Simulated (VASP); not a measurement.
Yb:

```
Yb
1.0
     0.00000    2.60966    2.60966
     2.60966    0.00000    2.60966
     2.60966    2.60966    0.00000
Yb
1
Direct
  0.00000 0.00000 0.00000
```

Base run:

```yaml
Program: VASP 6.6.1
Functional: r2SCAN
Potentials_or_basis: VASP PAW PBE potentials, release 64 (Yb)
Cutoff: 520 eV
k_mesh: 10 × 10 × 10
Occupations: gaussian, width 0.03 eV
Spin: no spin polarisation
```

Its results: pressure -0.5 GPa.

Problem. The run is repeated on the same cell with these changes: occupations from gaussian, width 0.03 eV to gaussian, width 0.6 eV. What comes out?

Solution. Pressure -0.1 GPa.

Caveats: the PAW data sets were made with another functional, which shifts forces and pressure a little; so wide a smearing shifts energies and pressures (at least some runs).

Cost: of two timed runs behind this (r2SCAN single point), the shorter took 86 s of wall time and the longer 2.6 min, on one MPI rank of Intel Xeon 6975P-C (Granite Rapids). The hosts were shared with other jobs, which can slow a run.
